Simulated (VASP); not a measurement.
# HgTe (Pm-3m) in VASP: a series of runs, part 2 of 2

VASP 6.6.1. Earlier steps stand in the parts before.

## (5) Single point, PBE-based screened hybrid with 10 % exact exchange

POSCAR reads:

```
HgTe
1.0
    3.7903382814      0.0000000000      0.0000000000
    0.0000000000      3.7903382814      0.0000000000
    0.0000000000      0.0000000000      3.7903382814
Hg Te
1 1
Direct
    0.0000000000      0.0000000000      0.0000000000
    0.5000000000      0.5000000000      0.5000000000
```

INCAR.step1 reads:

```
SYSTEM = HgTe
  PREC = Accurate
  ENCUT = 400
  EDIFF = 1E-5
  ISMEAR = -1
  SIGMA = 0.02
  LREAL = .FALSE.
  LASPH = .TRUE.
  NELM = 120
  ALGO = Normal
  ISIF = 2
  LWAVE = .TRUE.
  NBANDS = 16
  GGA = PE
  GGA_COMPAT = .FALSE.
```

INCAR.step2 reads:

```
SYSTEM = HgTe
  PREC = Accurate
  ENCUT = 400
  EDIFF = 1E-6
  ISMEAR = -1
  SIGMA = 0.02
  LREAL = .FALSE.
  LASPH = .TRUE.
  NELM = 120
  ALGO = Normal
  ISIF = 2
  LWAVE = .FALSE.
  LCHARG = .TRUE.
  GGA = PE
  LHFCALC = .TRUE.
  AEXX = 0.1
  HFSCREEN = 0.1
  PRECFOCK = Normal
  LELF = .TRUE.
  LVHAR = .TRUE.
  NBANDS = 16
  ISTART = 1
  GGA_COMPAT = .FALSE.
```

KPOINTS reads:

```
Automatic mesh
0
G
  4 4 4
  0 0 0
```

Potentials or basis: VASP PAW PBE potentials, release 64 (Hg, Te).

Run with:

```
$ cat potpaw_PBE.64/Hg/POTCAR potpaw_PBE.64/Te/POTCAR > POTCAR
$ cp INCAR.step1 INCAR
$ mpirun -np 1 vasp_std > vasp.out
$ cp INCAR.step2 INCAR
$ mpirun -np 1 vasp_std > vasp.out
```

OUTCAR:

```text
SYSTEM = HgTe
   PREC = Accurate
   ENCUT = 400
   EDIFF = 1E-6
   ISMEAR = -1
   LREAL = .FALSE.
   LASPH = .TRUE.
   NELM = 120
   ISIF = 2
   GGA = PE
   LHFCALC = .TRUE.
   AEXX = 0.1
   HFSCREEN = 0.1
   PRECFOCK = Normal
   ISTART = 1

 ion  position               nearest neighbor table
   1  0.000  0.000  0.000-   2 3.28   2 3.28   2 3.28   2 3.28   2 3.28   2 3.28   2 3.28   2 3.28

   2  0.500  0.500  0.500-   1 3.28   1 3.28   1 3.28   1 3.28   1 3.28   1 3.28   1 3.28   1 3.28

  LATTYP: Found a simple cubic cell.
 ALAT       =     3.7903382814

  Lattice vectors:

 A1 = (   3.7903382814,   0.0000000000,   0.0000000000)
 A2 = (   0.0000000000,   3.7903382814,   0.0000000000)
 A3 = (   0.0000000000,   0.0000000000,   3.7903382814)

Analysis of symmetry for initial positions (statically):
=====================================================================
 Subroutine PRICEL returns:
 Original cell was already a primitive cell.

 Routine SETGRP: Setting up the symmetry group for a
 simple cubic supercell.

 Subroutine GETGRP returns: Found 48 space group operations
 (whereof 48 operations were pure point group operations)
 out of a pool of 48 trial point group operations.

The static configuration has the point symmetry O_h .

Analysis of symmetry for dynamics (positions and initial velocities):
=====================================================================
 Subroutine PRICEL returns:
 Original cell was already a primitive cell.

 Routine SETGRP: Setting up the symmetry group for a
 simple cubic supercell.

 Subroutine GETGRP returns: Found 48 space group operations
 (whereof 48 operations were pure point group operations)
 out of a pool of 48 trial point group operations.

The dynamic configuration has the point symmetry O_h .

 Subroutine INISYM returns: Found 48 space group operations
 (whereof 48 operations are pure point group operations),
 and found     1 'primitive' translations

----------------------------------------------------------------------------------------

                                     Primitive cell

  volume of cell :      54.4545

  direct lattice vectors                    reciprocal lattice vectors
     3.790338281  0.000000000  0.000000000     0.263828694  0.000000000  0.000000000
     0.000000000  3.790338281  0.000000000     0.000000000  0.263828694  0.000000000
     0.000000000  0.000000000  3.790338281     0.000000000  0.000000000  0.263828694

  length of vectors
     3.790338281  3.790338281  3.790338281     0.263828694  0.263828694  0.263828694

  position of ions in fractional coordinates (direct lattice)
     0.000000000  0.000000000  0.000000000
     0.500000000  0.500000000  0.500000000

  ion indices of the primitive-cell ions
   primitive index   ion index
                 1           1
                 2           2

----------------------------------------------------------------------------------------

 KPOINTS: Automatic mesh

Automatic generation of k-mesh.
 Grid dimensions read from file:
[... 26 lines left out ...]
  0.500000  0.250000  0.000000     12.000000
  0.500000  0.500000  0.000000      3.000000
  0.250000  0.250000  0.250000      8.000000
  0.500000  0.250000  0.250000     12.000000
  0.500000  0.500000  0.250000      6.000000
  0.500000  0.500000  0.500000      1.000000
   k-points           NKPTS =     10   k-points in BZ     NKDIM =     64   number of bands    NBANDS=     16
   number of dos      NEDOS =    301   number of ions     NIONS =      2
   total plane-waves  NPLWV =  21952
   dimension x,y,z NGX =    28 NGY =   28 NGZ =   28
   dimension x,y,z NGXF=    56 NGYF=   56 NGZF=   56
   ions per type =               1   1
   NGX,Y,Z   is equivalent  to a cutoff of  12.28, 12.28, 12.28 a.u.
   NGXF,Y,Z  is equivalent  to a cutoff of  24.56, 24.56, 24.56 a.u.
 SYSTEM =  HgTe
   PREC   = accura    normal or accurate (medium, high low for compatibility)
   ISTART =      1    job   : 0-new  1-cont  2-samecut
   ICHARG =      0    charge: 1-file 2-atom 10-const
   ISPIN  =      1    spin polarized calculation?
   LNONCOLLINEAR =      F non collinear calculations
   LSORBIT =      F    spin-orbit coupling
   LASPH  =      T    aspherical Exc in radial PAW
   ENCUT  =  400.0 eV  29.40 Ry    5.42 a.u.   6.18  6.18  6.18*2*pi/ulx,y,z
   NELM   =    120;   NELMIN=  2; NELMDL=  0     # of ELM steps
   EDIFF  = 0.1E-05   stopping-criterion for ELM
   LREAL  =      F    real-space projection
   EDIFFG = 0.1E-04   stopping-criterion for IOM
   NSW    =      0    number of steps for IOM
   IBRION =     -1    ionic relax: 0-MD 1-quasi-New 2-CG
   NFREE  =      0    steps in history (QN), initial steepest desc. (CG)
   ISIF   =      2    stress and relaxation
   ISYM   =      3    0-nonsym 1-usesym 2-fastsym
   POTIM  = 0.5000    time-step for ionic-motion
   TEBEG  =    0.0;   TEEND  =   0.0 temperature during run
   PSTRESS=    0.0 pullay stress
   NELECT =      18.0000    total number of electrons
   NUPDOWN=      -1.0000    fix difference up-down
   EMIN   =  10.00;   EMAX   =-10.00  energy-range for DOS
   EFERMI =   0.00;   METHOD = LEGACY
   ISMEAR =    -1;   SIGMA  =   0.02  broadening in eV -4-tet -1-fermi 0-gaus
   EFERMI_NEDOS =   21; number of points for ismear=-14 and -15
   IALGO  =     38    algorithm
   IMIX   =      1    mixing-type and parameters
     AMIX     =   0.40;   BMIX     =  1.00
     AMIX_MAG =   1.60;   BMIX_MAG =  1.00
  volume/ion in A,a.u.               =      27.23       183.74
  Fermi-wavevector in a.u.,A,eV,Ry     =   1.131934  2.139045 17.432793  1.281274
  Thomas-Fermi vector in A             =   2.268634
   LORBIT       =      0    0 simple, 1 ext, 2 COOP (PROOUT), +10 PAW based schemes
   GGA     = PE    functional components
   LHFCALC =     T    Hartree Fock is set to
   PRECFOCK=normal    Normal, Fast or Accurate (Low or Medium for compatibility)
   ENCUT4O =  -1.0   cutoff for four orbital integrals eV
   NKREDX  =     1    reduce k-point grid by
   NKREDY  =     1    reduce k-point grid by
   NKREDZ  =     1    reduce k-point grid by
   AEXX    =    0.1000 exact exchange contribution
   HFSCREEN=    0.1000 screening length (either q_TF or 0.3 A-1)
   HFSCREENC=   0.1000 screening length for correlation (either q_TF or 0.3 A-1)
   ENCUTFOCK=  -1.0 apply spherical cutoff to Coloumb kernel
   IVDW    =     0    specifies the selected vdW correction
   LEPSILON=     F    determine dielectric tensor
   LRPA    =     F    only Hartree local field effects (RPA)
 non-spin polarized calculation
  energy-cutoff  :      400.00
  volume of cell :       54.45
 maximum number of plane-waves:      1021
 NGX is ok and might be reduce to    28

 number of electron      18.0000002 magnetization

 Free energy of the ion-electron system (eV)
  ---------------------------------------------------
  ext. energy  EPLUGINS =         0.00000000
  ---------------------------------------------------
  free energy    TOTEN  =        -3.16430810 eV

  energy without entropy =       -3.16092267  energy(sigma->0) =       -3.16261539

 E-fermi :   4.6684     XC(G=0):  -9.4405

 val. band max:        4.6362180945   @ k =   0.5000   0.2500   0.0000
 cond. band min:       4.8690117512   @ k =   0.2500   0.2500   0.0000
 fundamental gap:      0.2327936567
 Fermi energy:         4.6684044681

 k-point     1 :       0.0000    0.0000    0.0000
  band No.  band energies     occupation
      1      -8.2459      2.00000
      2      -2.3088      2.00000
      3      -2.3088      2.00000
      4      -1.8261      2.00000
      5      -1.8261      2.00000
      6      -1.8261      2.00000
[... 167 lines left out ...]
      3      -2.6836      2.00000
      4      -2.6836      2.00000
      5      -1.5770      2.00000
      6      -1.5770      2.00000
[... 8 lines left out ...]
     15      21.5872      0.00000
     16      21.6225      0.00000

------------------------ aborting loop because EDIFF is reached ----------------------------------------

  FORCE on cell =-STRESS in cart. coord.  units (eV):
  Direction    XX          YY          ZZ          XY          YZ          ZX
  --------------------------------------------------------------------------------------
  -------------------------------------------------------------------------------------
  Total       -0.0841861     -0.0841861     -0.0841861      0.0000000      0.0000000     -0.0000000
  in kB       -2.4769480     -2.4769480     -2.4769480      0.0000000      0.0000000     -0.0000000
  external PRESSURE =      -2.4769480 kB  Pullay stress =       0.0000000 kB

 VOLUME and BASIS-vectors are now :
 -----------------------------------------------------------------------------
  energy-cutoff  :      400.00
  volume of cell :       54.45
      direct lattice vectors                 reciprocal lattice vectors
     3.790338281  0.000000000  0.000000000     0.263828694  0.000000000  0.000000000
     0.000000000  3.790338281  0.000000000     0.000000000  0.263828694  0.000000000
     0.000000000  0.000000000  3.790338281     0.000000000  0.000000000  0.263828694

 POSITION                                       TOTAL-FORCE (eV/Angst)
 -----------------------------------------------------------------------------------
      0.00000      0.00000      0.00000         0.000000      0.000000      0.000000
      1.89517      1.89517      1.89517         0.000000      0.000000      0.000000
 -----------------------------------------------------------------------------------
    total drift:                                0.000000     -0.000000     -0.000000

  FREE ENERGIE OF THE ION-ELECTRON SYSTEM (eV)
  ---------------------------------------------------
  free  energy   TOTEN  =        -3.1643081046 eV

  energy  without entropy=       -3.1609226673  energy(sigma->0) =       -3.16261539
```

Wall time 8.8 min (1 thread of Intel Xeon 8481C, shared host); peak memory 0.27 GiB.

What came out:

```yaml
Free_energy: -3.1643 eV
Pressure: -0.2 GPa
Band_gap_on_the_k_mesh: zero (bands 9 and 10 overlap by 1.72 eV)
```

Caveat: the k points lie up to 0.41 Å⁻¹ apart, too coarse for converged energies and pressures of a metal; the structure was generated, so it needn't be the stable form of HgTe; the PAW data sets were made with another functional, which shifts forces and pressure a little; spin-orbit coupling is left out, which moves the levels of the heavy elements.

## (6) Summary

```tsv
level	cutoff (eV)	smearing	grid for exact exchange (PRECFOCK)	share of exact exchange	screening parameter	gap on the mesh (eV)	pressure (GPa)
PBE	500	methfessel-paxton 0.001 eV	-	-	-	none	0.7
HSE06	400	gaussian 0.001 eV	Normal	0.25	0.2079 1/Å	none	-1.3
PBEsol	500	fermi-dirac 0.02 eV	-	-	-	none	-2.8
PBE-based screened hybrid with 10 % exact exchange	400	fermi-dirac 0.02 eV	Normal	0.1	0.1 1/Å	none	-0.2
```

Alike in all rows: task single point; potentials or basis VASP PAW PBE potentials, release 64 (Hg, Te); no spin polarisation; cell as given; k mesh 4 × 4 × 4.

Caveats: all runs use coarse meshes; the structure was generated, so it needn't be the stable form of HgTe; spin-orbit coupling is left out, which moves the levels of the heavy elements; the PAW data sets were made with another functional, which shifts forces and pressure a little (at least some runs).

Absolute energies hang on the potentials; compare differences alone.

The gap in the log of VASP goes by the Fermi energy; the results here count the filled bands.